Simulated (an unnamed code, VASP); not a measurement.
**GaSb in VASP and in the unnamed code**

```xyz
2
Lattice="0.0000 2.9516 3.0292 2.9516 0.0000 3.0292 2.9516 2.9516 0.0000" Properties=species:S:1:pos:R:3 pbc="T T T"
Ga    0.0000    0.0000    0.0000
Sb    4.4274    4.4274    4.5439
```

Change from the starting cell: strain -0.050 along x and y, -0.025 along z, atoms carried along.

Alike in both runs: task single point; functional PBE; k mesh 16 × 16 × 16; occupations gaussian, width 0.15 eV; no spin polarisation.

```csv
,VASP,unnamed code
version,VASP 6.6.1,unnamed code
potentials or method,"VASP PAW PBE potentials, release 64 (Ga_d, Sb)","scalar-relativistic, plane waves, PAW"
plane-wave cutoff (eV),520,420
valence electrons in the cell,18,28
```

The unnamed code gave:

* gap on the k mesh at the Fermi level (eV): 0.52
* least direct gap on the mesh (eV): 0.57
* pressure (GPa): 7.8
* traceless stress, the component that is largest in VASP (GPa): -0.79

**Question.** What did VASP give for the same quantities?

**Answer.** gap on the k mesh at the Fermi level (eV): 0.51; least direct gap on the mesh (eV): 0.57; pressure (GPa): 7.9; traceless stress, the component that is largest in VASP (GPa): -0.79.

The functional is the same, so the differences come from potentials, cutoffs and numerics. VASP's potentials hold 18 valence electrons a cell and the unnamed code's 28, so a difference there can come from the potentials and not from the codes.

Neither program's run includes spin-orbit coupling.

Run times:

|  | VASP | unnamed code |
| --- | --- | --- |
| wall time | not given | 29 s |
| run on | 1 core | 2 threads |
| processor | Intel Xeon Platinum 8488C (Sapphire Rapids) | Intel Xeon at 2.5 GHz (Skylake/Cascade Lake) |
| launch command | `mpirun -np 1 vasp_std > vasp.out` | `dft run input.yaml --threads 2 --pin off --max-ram 5120MiB --backend cpu --events-out ev --progress --plain --runs-dir out` |

Each run was timed once on a shared host, so it is rough. A time includes anything else that the run computed. The unnamed code was a development build. These times show the scale of the cost.
